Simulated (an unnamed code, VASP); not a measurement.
# C: VASP beside the unnamed code

The input INCAR:

```
SYSTEM = C
  ALGO = Normal
  EDIFF = 1E-6
  ENCUT = 520
  GGA = CA
  ISIF = 2
  ISMEAR = 0
  LASPH = .True.
  LCHARG = .True.
  LELF = .True.
  LREAL = .False.
  LVHAR = .True.
  LWAVE = .False.
  NBANDS = 11
  NELM = 100
  PREC = Accurate
  SIGMA = 0.05
```

The input KPOINTS:

```
k-points
0
Gamma
  12 12 12
  0 0 0
```

POSCAR

```
C
1.0
    1.2280263465      0.7090013417      3.3470108394
   -1.2280263465      0.7090013417      3.3470108394
    0.0000000000     -1.4180026834      3.3470108394
C
2
Direct
    0.2619961642      0.1756250391      0.1440110132
    0.8360000000      0.8360000000      0.8360000000
```

Input for the unnamed code:

```yaml
crystal:
  lattice:
    - [1.2280263465, 0.7090013417, 3.3470108394]
    - [-1.2280263465, 0.7090013417, 3.3470108394]
    - [0.0, -1.4180026834, 3.3470108394]
  atoms:
    - { symbol: C, position: [0.2619961642, 0.1756250391, 0.1440110132] }
    - { symbol: C, position: [0.836, 0.836, 0.836] }
basis:
  ecutwfc: 420
kpoints:
  mp_grid: { grid: [12, 12, 12] }
hamiltonian:
  xc: lda
scf:
  occupations: { method: gaussian, width: 0.05 }
output:
  forces: true
  stress: true
  eigenvalues: true
```

Alike in both runs: task single point; functional LDA; k mesh 12 × 12 × 12; occupations gaussian, width 0.05 eV; no spin polarisation.

|  | VASP | unnamed code |
| --- | --- | --- |
| version | VASP 6.6.1 | unnamed code |
| potentials or method | VASP PAW LDA potentials, release 64 (C) | scalar-relativistic, plane waves, PAW |
| plane-wave cutoff (eV) | 520 | 420 |
| valence electrons in the cell | 8 | 8 |

|  | VASP | unnamed code | unnamed code less VASP |
| --- | --- | --- | --- |
| gap on the k mesh at the Fermi level (eV) | none | none | - |
| pressure (GPa) | 3.3 | 2.6 | -0.69 |
| traceless stress, the component that is largest in VASP (GPa) | 16.20 | 15.74 | -0.458 |
| rms of the force components (eV/Å) | 5.077 | 5.083 | +0.0063 |

LDA's correlation is that of Perdew and Zunger in VASP and of Perdew and Wang (1992) in the unnamed code. Atom by atom the forces differ by 0.013 eV/Å (rms over components). A gap of «none» marks a metal or a gap that the smearing closes.

How long it took:

- unnamed code: 20 s of wall time on 1 thread of an Intel Xeon at 2.5 GHz (Skylake/Cascade Lake), started by `dft run input.yaml --threads 1 --pin off --max-ram 2560MiB --backend cpu --events-out ev --progress --plain --runs-dir out`.

Each run was timed once on a host shared with other jobs, which can slow it. A run may also have computed things that aren't shown. The unnamed code was a development build. These times show the scale of the cost.
